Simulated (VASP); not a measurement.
LiRe2:

```xyz
3
Lattice="4.2171 0.0000 0.0000 -2.1086 3.6521 0.0000 0.0000 0.0000 2.6808" Properties=species:S:1:pos:R:3 pbc="T T T"
Li    0.0000    0.0000    0.0000
Re    0.0000    2.4348    1.3404
Re    2.1086    1.2174    1.3404
```

| Item | Value |
| --- | --- |
| Program | VASP 6.6.1 |
| Task | relaxation of cell and atoms |
| Functional | PBE |
| Potentials or basis | VASP PAW PBE potentials, release 64 (Li_sv, Re) |
| Cutoff | 600 eV |
| k mesh | 6 × 6 × 6 |
| Occupations | gaussian, width 0.1 eV |
| Spin | no spin polarisation |

At the start: pressure 18.7 GPa; volume 13.76 Å³/atom.

Problem. How do energy, volume and symmetry change on relaxing?

Solution. Over 16 steps the energy falls by 187.1 meV/atom and the volume is 14.69 Å³/atom (+6.8 %); space group P6/mmm (No. 191, to 0.1 Å) before and after.

Step by step:
```
step  energy change (eV)  largest force (eV/Å)  pressure (GPa)  volume (Å³)
   1              0.0000                0.0000           18.70        41.29
   2              0.3079                0.0000          -22.27        51.59
   3             -0.2146                0.0000           -1.71        44.90
   4             -0.2149                0.0000           -1.16        44.77
   5             -0.2478                0.0000           -0.50        44.45
   6             -0.4933                0.0000            2.85        43.37
   7              0.4712                0.0000           30.66        40.73
   8             -0.5192                0.0000            4.05        43.14
   9             -0.4793                0.0000           10.20        42.30
  10             -0.5344                0.0000            5.51        42.89
  11             -0.5350                0.0000            6.16        42.79
  12             -0.5415                0.0000            5.69        42.94
  13             -0.5418                0.0000            5.60        42.98
  14             -0.5498                0.0000            4.30        43.22
  15             -0.5613                0.0000            0.56        43.97
  16             -0.5614                0.0000            0.03        44.08
```

Final structure:
```
Li Re
1.0
     4.56559    0.00000    0.00000
    -2.28279    3.95391    0.00000
     0.00000    0.00000    2.44190
Li Re
1 2
Direct
  0.00000 0.00000 0.00000
  0.33333 0.66667 0.50000
  0.66667 0.33333 0.50000
```

Caveat: the k points lie up to 0.43 Å⁻¹ apart in the final cell, too coarse for converged energies and pressures of a metal; the cutoff is under 1.25 times the usual one of these potentials, so pressure, stress and relaxed cells hold a basis-set (Pulay) error.

The PBE cell relaxation behind this (3 atoms in its input) needed 1.8 min on one MPI rank of Intel Xeon 6975P-C (Granite Rapids). Command: `mpirun -np 1 vasp_std > vasp.out`. The host was shared with other jobs, which can slow a run.
